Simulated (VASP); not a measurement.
Input of a VASP 6.6.1 run:

File INCAR:

```
SYSTEM = KBr
  ALGO = Normal
  EDIFF = 1E-7
  ENCUT = 520
  ISIF = 2
  ISMEAR = 0
  LASPH = .TRUE.
  LCHARG = .FALSE.
  LREAL = .FALSE.
  LWAVE = .FALSE.
  NBANDS = 24
  NELM = 60
  PREC = Accurate
  SIGMA = 0.05
```

KPOINTS

```
k-points
0
G
  6 6 4
  0 0 0
```

The input POSCAR:

```
KBr
1.0
    3.7660509792      0.0000000000      0.0000000000
    0.0000000000      3.7660509792      0.0000000000
    0.0000000000      0.0000000000      7.5321019583
K Br
2 2
Direct
    0.0000000000      0.0000000000      0.0000000000
    0.0000000000      0.0000000000      0.5000000000
    0.4127417919      0.5000000000      0.2500000000
    0.5872582081      0.5000000000      0.7500000000
```

Potentials or basis: VASP PAW LDA potentials, release 64 (K_sv, Br).

The run is started by

```console
$ cat potpaw_LDA.64/K_sv/POTCAR potpaw_LDA.64/Br/POTCAR > POTCAR
$ mpirun -np 1 vasp_std > vasp.out
```

Task: Predict the band gap on the k mesh.

Result: 4.25 eV (least direct gap 4.50 eV).

Task: What does it give for the pressure?

Result: 2.6 GPa.

Task: Predict the largest force.

Result: 0.469 eV/Å.

Forces in eV/Å, atoms in the order of the input:
```
K    0.000  0.000  0.000
K    0.000  0.000  0.000
Br   0.469  0.000  0.000
Br  -0.469  0.000  0.000
```

Caveat: the cell differs from its parent crystal (atoms displaced along a vibrational mode, the cell strained). A k mesh can miss the band edges.

The LDA single point behind this (4 atoms in its input) took 2.9 min of wall time on one MPI rank of Intel Xeon 8259CL. The host was shared, so the time is rough.
